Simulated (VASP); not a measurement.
The system is SrTiO3.

```
CELL_PARAMETERS angstrom
3.95780 -0.06328 0.09352
-0.06328 3.96242 -0.06192
0.09352 -0.06192 3.96933
ATOMIC_POSITIONS crystal
Sr 0.00697 0.98851 0.98795
Ti 0.48422 0.45759 0.45699
O 0.99008 0.54471 0.51409
O 0.42438 0.98021 0.53268
O 0.48641 0.51192 0.01460
```

| Quantity | Value |
| --- | --- |
| Program | VASP 6.6.1 |
| Task | relaxation of the atoms |
| Functional | PBE |
| Potentials or basis | VASP PAW PBE potentials, release 64 (Sr_sv, Ti_sv, O) |
| Cutoff | 520 eV |
| k mesh | 5 × 5 × 5, shifted |
| Occupations | fermi-dirac, width 0.083 eV |
| Spin | collinear spin, zero start |
| Starting moments | [0.0, 0.0, 0.0, 0.0, 0.0] μB |
| Hubbard terms | Ti d U = 4.19 eV |

At the start: pressure 5.3 GPa; volume 12.44 Å³/atom.

Task: Where does the relaxation end?

Result: Over 24 steps the energy falls by 148.5 meV/atom at a fixed cell; space group P1 (No. 1, to 0.1 Å) before, R-3m (No. 166, to 0.1 Å); moment 0.00 μB per cell.

Step by step:
```csv
step,energy change (eV),largest force (eV/Å),pressure (GPa)
1,0.0000,3.0699,5.35
2,-0.5918,0.8247,2.38
3,-0.6063,1.1002,2.99
4,-0.6077,1.0115,2.80
5,-0.7014,0.3407,1.85
6,-0.7145,0.3341,1.57
7,-0.7282,0.2208,1.37
8,-0.7381,0.1268,1.19
9,-0.7381,0.1267,1.19
10,-0.7408,0.0617,1.18
11,-0.7409,0.0611,1.18
12,-0.7415,0.0342,1.16
13,-0.7415,0.0380,1.15
14,-0.7418,0.0251,1.15
15,-0.7418,0.0428,1.15
16,-0.7421,0.0271,1.13
17,-0.7422,0.0282,1.11
18,-0.7421,0.0500,1.09
19,-0.7422,0.0330,1.10
20,-0.7424,0.0164,1.10
21,-0.7424,0.0192,1.09
22,-0.7425,0.0167,1.08
23,-0.7425,0.0167,1.08
24,-0.7426,0.0087,1.08
```

Final structure:
```
CELL_PARAMETERS angstrom
3.95780 -0.06328 0.09352
-0.06328 3.96242 -0.06192
0.09352 -0.06192 3.96933
ATOMIC_POSITIONS crystal
Sr 0.97938 0.99650 0.00193
Ti 0.47846 0.49666 0.50151
O 0.97813 0.49680 0.50111
O 0.47793 0.99658 0.50058
O 0.47816 0.49640 0.00117
```

Time and hardware: the PBE+U relaxation behind this (5 atoms in its input) needed 6.2 min (wall time) on 4 MPI ranks of Intel Xeon 6975P-C (Granite Rapids). Launch command: `mpirun -np 4 vasp_std > vasp.out`. The host was shared, so the time is rough.
